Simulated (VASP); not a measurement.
**GaN: single point with PBE**

The system is GaN.

```xyz
2
Lattice="0.0000 2.2535 2.2535 2.2535 0.0000 2.2535 2.2535 2.2535 0.0000" Properties=species:S:1:pos:R:3 pbc="T T T"
Ga    0.0000    0.0000    0.0000
N     3.1681    3.1681    3.3803
```

This cell differs from its parent crystal: all N atoms moved -0.300 Å, as atom 2 along Cartesian [1 1 0].

| Item | Value |
| --- | --- |
| Program | VASP 6.6.1 |
| Task | single point |
| Functional | PBE |
| Potentials or basis | VASP PAW PBE potentials, release 64 (Ga_d, N) |
| Cutoff | 520 eV |
| k mesh | 10 × 10 × 10 |
| Occupations | gaussian, width 0.05 eV |
| Spin | no spin polarisation |

```
Pressure               : 14.3 GPa
Largest force          : 4.919 eV/Å
Band gap on the k mesh : 1.43 eV, direct
```

Forces in eV/Å, atoms in the order of the input:
```
Ga  -2.977 -2.977  2.542
N    2.977  2.977 -2.542
```

Stress tensor (GPa, compression positive):
```
 11.61  11.11 -15.41
 11.11  11.61 -15.41
-15.41 -15.41  19.59
```

Levels at points of the mesh, in eV from the valence-band top:
```
           k point  band 7  band 8  band 9  band 10  band 11  band 12
(0.00, 0.00, 0.00)   -1.05   -0.20    0.00     1.43     9.85    10.07
(0.50, 0.00, 0.00)   -7.32   -1.98   -0.51     4.17     8.13     8.96
(0.00, 0.00, 0.50)   -8.08   -1.73   -0.86     4.70     8.29     9.76
(0.50, 0.50, 0.50)   -6.64   -1.79   -0.78     3.94     8.17     8.84
(0.50, 0.50, 0.00)   -6.64   -3.08   -2.52     2.75     5.94    11.16
(0.00, 0.50, 0.50)   -6.44   -3.20   -2.68     2.84     6.19    11.12
```

It took 53 s on 1 thread of AMD EPYC 9R45 96-Core Processor (Zen 5), on a shared host, peak memory 0.19 GiB.

Caveat: the cell differs from its parent crystal (all N atoms moved -0.300 Å, as atom 2 along Cartesian [1 1 0]); forces of over 1 eV/Å act on the atoms, so gaps and moduli don't describe the material at rest.
